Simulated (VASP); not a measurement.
**MgI2: single point with PBE+D3(BJ)**

The system is MgI2, a slab with vacuum.

```xyz
6
Lattice="4.1311 0.0000 0.0000 -2.0656 3.5776 0.0000 0.0000 0.0000 24.2265" Properties=species:S:1:pos:R:3 pbc="T T T"
I     0.0000    2.3851    4.5000
I     2.0656    1.1925    7.8633
I     1.6065    3.5776   11.6933
I     3.6721    2.3851   15.0565
Mg    0.0000    0.0000    6.1816
Mg    1.6065    1.1925   13.3749
```

This cell differs from its parent crystal: layers slid over each other.

| Quantity | Value |
| --- | --- |
| Program | VASP 6.6.1 |
| Task | single point |
| Functional | PBE |
| Dispersion | D3(BJ) |
| Potentials or basis | VASP PAW PBE potentials, release 64 (I, Mg) |
| Cutoff | 520 eV |
| k mesh | 9 × 9 × 1 |
| Occupations | gaussian, width 0.05 eV |
| Spin | no spin polarisation |
| Dipole correction | yes |
| Further INCAR settings | ALGO = Normal; EDIFF = 1e-06; NBANDS = 25 |

| Item | Value |
| --- | --- |
| Largest force | 0.030 eV/Å |
| Band gap on the k mesh | 3.53 eV (least direct gap 3.92 eV) |
| Dispersion energy per atom | -0.266 eV |

Forces in eV/Å, atoms in the order of the input:
```
I   -0.001  0.000  0.016
I   -0.012  0.006  0.027
I    0.012 -0.006 -0.027
I    0.001  0.000 -0.016
Mg   0.000  0.000  0.013
Mg   0.000  0.000 -0.013
```

Levels at points of the mesh, in eV from the valence-band top:
| k point | band 14 | band 15 | band 16 | band 17 | band 18 | band 19 |
| --- | --- | --- | --- | --- | --- | --- |
| (0.00, 0.00, 0.00) | -0.03 | -0.02 | 0.00 | 3.92 | 4.36 | 4.90 |

Run time: 4.6 min on 1 thread of Intel(R) Xeon(R) 6975P-C (Granite Rapids) (shared host), peak memory 0.65 GiB.

Caveat: the cell differs from its parent crystal (layers slid over each other); spin-orbit coupling is left out, which moves the levels of the heavy elements.
